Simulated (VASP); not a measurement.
Al2BiP:

```
CELL_PARAMETERS angstrom
3.98524 0.00000 0.00000
0.00000 3.98524 0.00000
0.00000 0.00000 5.63598
ATOMIC_POSITIONS crystal
P 0.00000 0.00000 0.00000
Al 0.00000 0.50000 0.75000
Al 0.50000 0.00000 0.25000
Bi 0.50000 0.50000 0.50000
```

| Property | Result |
| --- | --- |
| Program | VASP 6.6.1 |
| Task | relaxation of cell and atoms |
| Functional | PBE |
| Potentials or basis | VASP PAW PBE potentials, release 64 (P, Al, Bi_d) |
| Cutoff | 600 eV |
| k mesh | 6 × 6 × 4 |
| Occupations | fermi-dirac, width 0.02 eV |
| Spin | no spin polarisation |

At the start: pressure 15.6 GPa; volume 22.38 Å³/atom.

Question: How do energy, volume and symmetry change on relaxing?

Answer: Over 13 steps the energy falls by 318.3 meV/atom and the volume is 26.29 Å³/atom (+17.5 %); space group P-4m2 (No. 115, to 0.1 Å) before and after.

Step by step:
```
step  energy change (eV)  largest force (eV/Å)  pressure (GPa)  volume (Å³)
   1              0.0000                3.4766           15.62        89.51
   2             -0.9530                0.1957           -5.58       120.85
   3             -1.1682                0.9066           -1.66       109.43
   4             -1.1683                0.9411           -1.46       109.01
   5             -1.2516                0.4592           -0.46       106.39
   6             -1.2717                0.0735            0.43       104.44
   7             -1.2730                0.0114           -0.13       105.41
   8             -1.2731                0.0059           -0.02       105.20
   9             -1.2731                0.0047           -0.03       105.22
  10             -1.2731                0.0015           -0.02       105.18
  11             -1.2731                0.0086            0.00       105.14
  12             -1.2731                0.0073            0.00       105.15
  13             -1.2731                0.0044            0.00       105.17
```

Final structure:
```
P Al Bi
1.0
     4.19551    0.00000    0.00000
     0.00000    4.19551    0.00000
     0.00000    0.00000    5.97463
P Al Bi
1 2 1
Direct
  0.00000 0.00000 0.00000
  0.00000 0.50000 0.78496
  0.50000 0.00000 0.21504
  0.50000 0.50000 0.50000
```

Caveat: the volume moved by over 15 % at a fixed basis, so the end points are rough.

The PBE cell relaxation behind this (4 atoms in its input) needed 4.6 min on one MPI rank of Intel Xeon Platinum 8259CL (Skylake/Cascade Lake). Command: `mpirun -np 1 vasp_std > vasp.out`. The host was shared with other jobs.
